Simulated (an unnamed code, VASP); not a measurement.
**One calculation of AgCl, two programs**

POSCAR

```
AgCl
1.0
    0.0000000000      2.7350000000      2.7350000000
    2.7350000000      0.0000000000      2.7350000000
    2.7350000000      2.7350000000      0.0000000000
Ag Cl
1 1
Direct
    0.0000000000      0.0000000000      0.0000000000
    0.5000000000      0.5000000000      0.5000000000
```

INCAR.step1

```
PREC     = Accurate       # precision mode
ENCUT    = 520            # plane-wave cutoff, eV
EDIFF    = 1E-5           # SCF threshold, eV
ISMEAR   = -1             # smearing method
SIGMA    = 0.05           # smearing width, eV
LREAL    = False          # projectors in reciprocal space
LASPH    = True           # aspherical terms in the spheres
NELM     = 60             # most SCF steps
ALGO     = Normal         # electronic algorithm
ISIF     = 2              # what is computed and relaxed
LWAVE    = True           # write WAVECAR
GGA      = PE             # functional
NBANDS   = 16             # bands
```

INCAR.step2

```
PREC     = Accurate       # precision mode
ENCUT    = 520            # plane-wave cutoff, eV
EDIFF    = 1E-6           # SCF threshold, eV
ISMEAR   = -1             # smearing method
SIGMA    = 0.05           # smearing width, eV
LREAL    = False          # projectors in reciprocal space
LASPH    = True           # aspherical terms in the spheres
NELM     = 60             # most SCF steps
ALGO     = Normal         # electronic algorithm
ISIF     = 2              # what is computed and relaxed
LWAVE    = False          # write WAVECAR
LCHARG   = True           # write CHGCAR
GGA      = PE             # functional
LHFCALC  = True           # exact exchange
AEXX     = 0.25           # exact-exchange fraction
HFSCREEN = 0.4            # screening, 1/A
PRECFOCK = Normal       
LELF     = True           # ELF
LVHAR    = True         
ISTART   = 1            
NBANDS   = 16             # bands
```

KPOINTS

```
Automatic mesh
0
Gamma
  4 4 4
```

File input.yaml:

```yaml
crystal:
  lattice:
    - [0.0, 2.735, 2.735]
    - [2.735, 0.0, 2.735]
    - [2.735, 2.735, 0.0]
  atoms:
    - { symbol: Ag, position: [0.0, 0.0, 0.0] }
    - { symbol: Cl, position: [0.5, 0.5, 0.5] }
hamiltonian:
  xc: { exchange: pbe, correlation: pbe, exx: { coeff: 0.25, omega: 0.4 } }
  pseudopotentials: { kind: paw }
kpoints:
  mp_grid: { grid: [4, 4, 4] }
scf:
  occupations: { method: fermi_dirac, width: 0.05 }
output:
  forces: true
  stress: true
  eigenvalues: true
```

Alike in both runs: task single point; functional PBE-based screened hybrid with a share of 0.25 of exact exchange and HFSCREEN = 0.4; k mesh 4 × 4 × 4; occupations fermi-dirac, width 0.05 eV; no spin polarisation.

|  | VASP | unnamed code |
| --- | --- | --- |
| version | VASP 6.6.1 | unnamed code |
| potentials or method | VASP PAW PBE potentials, release 64 (Ag, Cl) | unnamed-code PAW |
| plane-wave cutoff (eV) | 520 | 420 |
| valence electrons in the cell | 18 | 26 |

VASP gave:

| Quantity | Value |
| --- | --- |
| gap on the k mesh at the Fermi level (eV) | 1.96 |
| least direct gap on the mesh (eV) | 4.36 |
| pressure (GPa) | 3.7 |

Q: Which values does the unnamed code return?

A: gap on the k mesh at the Fermi level (eV): 1.98; least direct gap on the mesh (eV): 4.37; pressure (GPa): 3.9.

VASP's potentials were made for PBE, not for PBE-based screened hybrid. VASP's potentials hold 18 valence electrons a cell and the unnamed code's 26, so a difference there can come from the potentials and not from the codes.

The k mesh is coarse, so the values compare programs but aren't converged.

Run times:

- unnamed code: 6.1 s of wall time on 2 threads of an Arm Neoverse V2, started by `dft run input.yaml --threads 2 --pin off --max-ram 5632MiB --backend cpu --events-out ev --progress --plain --runs-dir out`.

Each run was timed once on a host shared with other jobs, which can slow it. A time includes anything else that the run computed. The unnamed code was a development build. These times show the scale of the cost.
